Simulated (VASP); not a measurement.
# Ni (Fm-3m) in VASP: notebook, part 2 of 2

VASP 6.6.1. Earlier steps stand in the parts before.

**4. Single point, PBE, collinear spin, ferromagnetic start**

Contents of INCAR:

```
ALGO = Normal
EDIFF = 1E-6
ENCUT = 600
GGA = PE
GGA_COMPAT = False
ISIF = 2
ISMEAR = 1
ISPIN = 2
LASPH = True
LCHARG = False
LMAXMIX = 4
LORBIT = 11
LREAL = False
LWAVE = False
MAGMOM = 1.5
NBANDS = 15
NELM = 200
PREC = Accurate
SIGMA = 0.025
```

Contents of KPOINTS:

```
k-points
0
Gamma
  15 15 15
```

Contents of POSCAR:

```
Ni
1.0
    0.0000000000      1.7619350000      1.7619350000
    1.7619350000      0.0000000000      1.7619350000
    1.7619350000      1.7619350000      0.0000000000
Ni
1
Direct
    0.0000000000      0.0000000000      0.0000000000
```

Potentials or basis: VASP PAW PBE potentials, release 64 (Ni).

The run is started by

```console
cat potpaw_PBE.64/Ni/POTCAR > POTCAR
mpirun -np 1 vasp_std > vasp.out
```

OUTCAR:

```text
EDIFF = 1E-6
   ENCUT = 600
   GGA = PE
   ISIF = 2
   ISMEAR = 1
   ISPIN = 2
   LASPH = True
   LORBIT = 11
   LREAL = False
   NELM = 200
   PREC = Accurate

 ion  position               nearest neighbor table
   1  0.000  0.000  0.000-

  LATTYP: Found a face centered cubic cell.
 ALAT       =     3.5238700000

  Lattice vectors:

 A1 = (   0.0000000000,   1.7619350000,   1.7619350000)
 A2 = (   1.7619350000,   0.0000000000,   1.7619350000)
 A3 = (   1.7619350000,   1.7619350000,   0.0000000000)

Analysis of symmetry for initial positions (statically):
=====================================================================
 Subroutine PRICEL returns:
 Original cell was already a primitive cell.

 Routine SETGRP: Setting up the symmetry group for a
 face centered cubic supercell.

 Subroutine GETGRP returns: Found 48 space group operations
 (whereof 48 operations were pure point group operations)
 out of a pool of 48 trial point group operations.

The static configuration has the point symmetry O_h .

Analysis of symmetry for dynamics (positions and initial velocities):
=====================================================================
 Subroutine PRICEL returns:
 Original cell was already a primitive cell.

 Routine SETGRP: Setting up the symmetry group for a
 face centered cubic supercell.

 Subroutine GETGRP returns: Found 48 space group operations
 (whereof 48 operations were pure point group operations)
 out of a pool of 48 trial point group operations.

The dynamic configuration has the point symmetry O_h .

Analysis of structural, dynamic, and magnetic symmetry:
=====================================================================
 Subroutine PRICEL returns:
 Original cell was already a primitive cell.

 Routine SETGRP: Setting up the symmetry group for a
 face centered cubic supercell.

 Subroutine GETGRP returns: Found 48 space group operations
 (whereof 48 operations were pure point group operations)
 out of a pool of 48 trial point group operations.

[... 159 lines left out ...]
      3       6.8632      1.00000
      4       6.8632      1.00000
      5       8.0446      1.00000
      6       8.0446      1.00000
      7      32.9796      0.00000
      8      36.7965      0.00000
      9      36.7966      0.00000
     10      36.7966      0.00000
     11      39.7121      0.00000
     12      39.7121      0.00000
     13      39.7121      0.00000
     14      42.6943      0.00000
[... 403 lines left out ...]
      4       7.2410      1.00000
      5       7.7009      1.00000
      6       8.2161      1.00000
      7      28.9208      0.00000
      8      31.4770      0.00000
      9      31.9499      0.00000
     10      34.2256      0.00000
     11      38.5585      0.00000
     12      43.1012      0.00000
     13      44.8267      0.00000
     14      45.4242      0.00000
     15      50.1820      0.00000

 [... further k-points ...]

 spin component 2

 k-point     1 :       0.0000    0.0000    0.0000
  band No.  band energies     occupation
      1       0.2898      1.00000
      2       7.6425      1.00000
      3       7.6425      1.00000
      4       7.6425      1.00000
      5       8.6323      1.00000
      6       8.6323      1.00000
      7      32.8079      0.00000
      8      36.7735      0.00000
      9      36.7735      0.00000
     10      36.7736      0.00000
     11      39.8143      0.00000
     12      39.8143      0.00000
     13      39.8143      0.00000
     14      42.5711      0.00000
[... 403 lines left out ...]
      4       8.0258      1.00000
      5       8.3010      1.00000
      6       8.8194      1.00000
      7      28.9885      0.00000
      8      31.5578      0.00000
      9      31.9130      0.00000
     10      34.1936      0.00000
     11      38.7656      0.00000
     12      43.0803      0.00000
     13      44.7603      0.00000
     14      45.3740      0.00000
     15      50.2483      0.00000

 [... further k-points ...]

------------------------ aborting loop because EDIFF is reached ----------------------------------------

  FORCE on cell =-STRESS in cart. coord.  units (eV):
  Direction    XX          YY          ZZ          XY          YZ          ZX
  --------------------------------------------------------------------------------------
  -------------------------------------------------------------------------------------
  Total       -0.0871975     -0.0871975     -0.0871975     -0.0000000     -0.0000000      0.0000000
  in kB      -12.7707101    -12.7707101    -12.7707101     -0.0000000     -0.0000000      0.0000000
  external PRESSURE =     -12.7707101 kB  Pullay stress =       0.0000000 kB

 VOLUME and BASIS-vectors are now :
 -----------------------------------------------------------------------------
  energy-cutoff  :      600.00
  volume of cell :       10.94
      direct lattice vectors                 reciprocal lattice vectors
     0.000000000  1.761935000  1.761935000    -0.283778914  0.283778914  0.283778914
     1.761935000  0.000000000  1.761935000     0.283778914 -0.283778914  0.283778914
     1.761935000  1.761935000  0.000000000     0.283778914  0.283778914 -0.283778914

 POSITION                                       TOTAL-FORCE (eV/Angst)
 -----------------------------------------------------------------------------------
      0.00000      0.00000      0.00000         0.000000      0.000000      0.000000
 -----------------------------------------------------------------------------------
    total drift:                                0.000000      0.000000      0.000000

  FREE ENERGIE OF THE ION-ELECTRON SYSTEM (eV)
  ---------------------------------------------------
  free  energy   TOTEN  =        -5.4709901455 eV

  energy  without entropy=       -5.4709517191  energy(sigma->0) =       -5.47097734

 total charge

# of ion       s       p       d       tot
------------------------------------------
    1        0.496   0.493   8.311   9.300

 magnetization (x)

# of ion       s       p       d       tot
------------------------------------------
    1       -0.007  -0.026   0.686   0.654
```

OSZICAR:

```text
N       E                     dE             d eps       ncg     rms          rms(c)
DAV:   1     0.364177577596E+02    0.36418E+02   -0.46603E+03  7597   0.952E+02
DAV:   2    -0.479414800043E+01   -0.41212E+02   -0.38139E+02  8054   0.175E+02
DAV:   3    -0.643394617832E+01   -0.16398E+01   -0.16239E+01  8796   0.335E+01
DAV:   4    -0.644417480305E+01   -0.10229E-01   -0.10227E-01  8692   0.254E+00
DAV:   5    -0.644430480955E+01   -0.13001E-03   -0.13000E-03  9012   0.256E-01    0.103E+01
DAV:   6    -0.583345741325E+01    0.61085E+00   -0.13216E+01 10385   0.415E+01    0.624E+00
DAV:   7    -0.548687300748E+01    0.34658E+00   -0.24427E+00  9624   0.157E+01    0.185E+00
DAV:   8    -0.547466095688E+01    0.12212E-01   -0.19094E-02  8571   0.885E-01    0.981E-01
DAV:   9    -0.547155419413E+01    0.31068E-02   -0.21516E-03 11618   0.291E-01    0.296E-01
DAV:  10    -0.547097676334E+01    0.57743E-03   -0.77990E-04 11547   0.161E-01    0.584E-02
DAV:  11    -0.547099033470E+01   -0.13571E-04   -0.68237E-05  8749   0.862E-02    0.230E-02
DAV:  12    -0.547099014546E+01    0.18923E-06   -0.95442E-06  9822   0.209E-02
   1 F= -.54709901E+01 E0= -.54709773E+01  d E =-.384264E-04  mag=     0.6404
```

Run time: 36 s. Hardware: 1 thread of Intel Xeon 8481C, shared host; peak memory 0.16 GiB.

What came out:

```yaml
Free_energy: -5.4710 eV
Pressure: -1.3 GPa
Net_moment: 0.64 μB per cell
Site_moments: Ni +0.65 μB
Valence_electrons_inside_the_program's_atomic_spheres: Ni 9.30
```

Levels at points of the mesh, in eV from the Fermi level:
Spin up:
| k point | band 1 | band 2 | band 3 | band 4 | band 5 | band 6 | band 7 | band 8 | band 9 | band 10 |
| --- | --- | --- | --- | --- | --- | --- | --- | --- | --- | --- |
| (0.00, 0.00, 0.00) | -8.97 | -2.43 | -2.43 | -2.43 | -1.25 | -1.25 | 23.68 | 27.50 | 27.50 | 27.50 |
Spin down:
```csv
k point,band 3,band 4,band 5,band 6,band 7,band 8
"(0.00, 0.00, 0.00)",-1.66,-1.66,-0.67,-0.67,23.51,27.48
```

**5. Overview**

```csv
smearing,gap on the mesh (eV),pressure (GPa),moment (μB)
methfessel-paxton 0.1 eV,none,-0.9,0.65
methfessel-paxton 0.15 eV,none,-0.9,0.65
methfessel-paxton 0.025 eV,none,-1.3,0.64
```

Alike in all rows: task single point; level PBE; potentials or basis VASP PAW PBE potentials, release 64 (Ni); spin collinear, ferromagnetic start; cell as given; k mesh 15 × 15 × 15; cutoff (eV) 600.

Absolute energies hang on the potentials; compare differences alone.
